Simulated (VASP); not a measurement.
# SrZrO2: single point with PBE

SrZrO2:

```
CELL_PARAMETERS angstrom
1.64491 -8.07050 0.00000
1.64491 8.07050 0.00000
0.00000 0.00000 4.41556
ATOMIC_POSITIONS crystal
Sr 0.42742 0.57258 0.75000
Sr 0.57258 0.42742 0.25000
Zr 0.79928 0.20072 0.25000
Zr 0.20072 0.79928 0.75000
O 0.19172 0.80828 0.25000
O 0.80828 0.19172 0.75000
O 0.07018 0.92982 0.75000
O 0.92982 0.07018 0.25000
```

The cell was generated, and may not be a known phase.

| Property | Result |
| --- | --- |
| Program | VASP 6.6.1 |
| Task | single point |
| Functional | PBE |
| Potentials or basis | VASP PAW PBE potentials, release 64 (Sr_sv, Zr_sv, O) |
| Cutoff | 600 eV |
| k mesh | 3 × 3 × 3 |
| Occupations | gaussian, width 0.15 eV |
| Spin | no spin polarisation |

```yaml
Pressure: 0.2 GPa
Largest_force: 0.062 eV/Å
Band_gap_on_the_k_mesh: zero (bands 34 and 35 overlap by 0.32 eV)
```

Forces in eV/Å, atoms in the order of the input:
```
Sr   0.000  0.019  0.000
Sr   0.000 -0.019  0.000
Zr   0.000  0.005  0.000
Zr   0.000 -0.005  0.000
O    0.000 -0.062  0.000
O    0.000  0.062  0.000
O    0.000 -0.005  0.000
O    0.000  0.005  0.000
```

Stress tensor (GPa, compression positive):
```
 0.32  0.00  0.00
 0.00 -0.29  0.00
 0.00  0.00  0.64
```

Levels at points of the mesh, in eV from the Fermi level:
| k point | band 30 | band 31 | band 32 | band 33 | band 34 | band 35 | band 36 | band 37 | band 38 | band 39 |
| --- | --- | --- | --- | --- | --- | --- | --- | --- | --- | --- |
| (0.00, 0.00, 0.00) | -3.51 | -3.43 | -3.42 | -1.70 | -1.25 | -0.35 | 0.48 | 1.37 | 1.96 | 2.21 |

Wall time 4 min on 1 thread of Intel(R) Xeon(R) Processor (Emerald Rapids), with other jobs on the host, peak memory 0.4 GiB.

Caveat: the k points lie up to 0.65 Å⁻¹ apart.
